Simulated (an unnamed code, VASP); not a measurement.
# Two plane-wave programs on ScPd

INCAR

```
ALGO = Normal
EDIFF = 1E-8
ENCUT = 520
GGA = CA
ISIF = 2
ISMEAR = -1
LASPH = True
LCHARG = False
LEFG = True
LREAL = False
LWAVE = False
NBANDS = 18
NELM = 100
PREC = Accurate
SIGMA = 0.05
```

KPOINTS

```
k-points
0
Gamma
  9 9 9
```

POSCAR

```
ScPd
1.0
    3.2830000000      0.0000000000      0.0000000000
    0.0000000000      3.2830000000      0.0000000000
    0.0000000000      0.0000000000      3.2830000000
Sc Pd
1 1
Direct
    0.4400000000      0.4400000000      0.4400000000
    0.0600000000      0.0600000000      0.0600000000
```

Input for the unnamed code:

```yaml
crystal:
  lattice:
    - [3.283, 0.0, 0.0]
    - [0.0, 3.283, 0.0]
    - [0.0, 0.0, 3.283]
  atoms:
    - { symbol: Sc, position: [0.44, 0.44, 0.44] }
    - { symbol: Pd, position: [0.06, 0.06, 0.06] }
kpoints:
  mp_grid: { grid: [9, 9, 9] }
scf:
  occupations: { method: fermi_dirac, width: 0.05 }
hamiltonian:
  xc: lda
  pseudopotentials: { kind: paw }
output:
  forces: true
  stress: true
  eigenvalues: true
  efg: { contact_densities: true }
  populations: true
```

Change from the starting cell: shortest bond scaled by 0.76, PAW files.

Alike in both runs: task electric field gradients; functional LDA; k mesh 9 × 9 × 9; occupations fermi-dirac, width 0.05 eV; no spin polarisation.

```csv
,VASP,unnamed code
version,VASP 6.6.1,unnamed code
potentials or method,"VASP PAW LDA potentials, release 64 (Sc_sv, Pd)","PAW with the unnamed code's default frozen-core files, scalar-relativistic"
plane-wave cutoff (eV),520,420
valence electrons in the cell,21,29
```

```csv
,VASP,unnamed code,unnamed code less VASP
pressure (GPa),12.1,10.9,-1.23
"traceless stress, the component that is largest in VASP (GPa)",9.00,8.14,-0.861
rms of the force components (eV/Å),2.543,2.378,-0.1646
size of Vzz on the site where it differs most (V/Å²),67.7,119.6,+51.90
```

LDA's correlation is that of Perdew and Zunger in VASP and of Perdew and Wang (1992) in the unnamed code. Atom by atom the forces differ by 0.165 eV/Å (rms over components). VASP's potentials hold 21 valence electrons a cell and the unnamed code's 29, so a difference there can come from the potentials and not from the codes.

Cost of the runs:

|  | unnamed code | VASP |
| --- | --- | --- |
| wall time | 4.9 s | not given |
| run on | 1 thread | 1 core |
| processor | Intel Xeon Platinum 8488C (Sapphire Rapids) | Intel Xeon Platinum 8259CL (Skylake/Cascade Lake) |
| launch command | `dft run input.yaml --threads 1 --pin off --max-ram 2048MiB --backend cpu --events-out ev --progress --plain --runs-dir out` | `mpirun -np 1 vasp_std > vasp.out` |

Each time is that of a single run on a host shared with other jobs, which can slow it. A time includes anything else that the run computed. The unnamed code was a development build. These times show the scale of the cost.
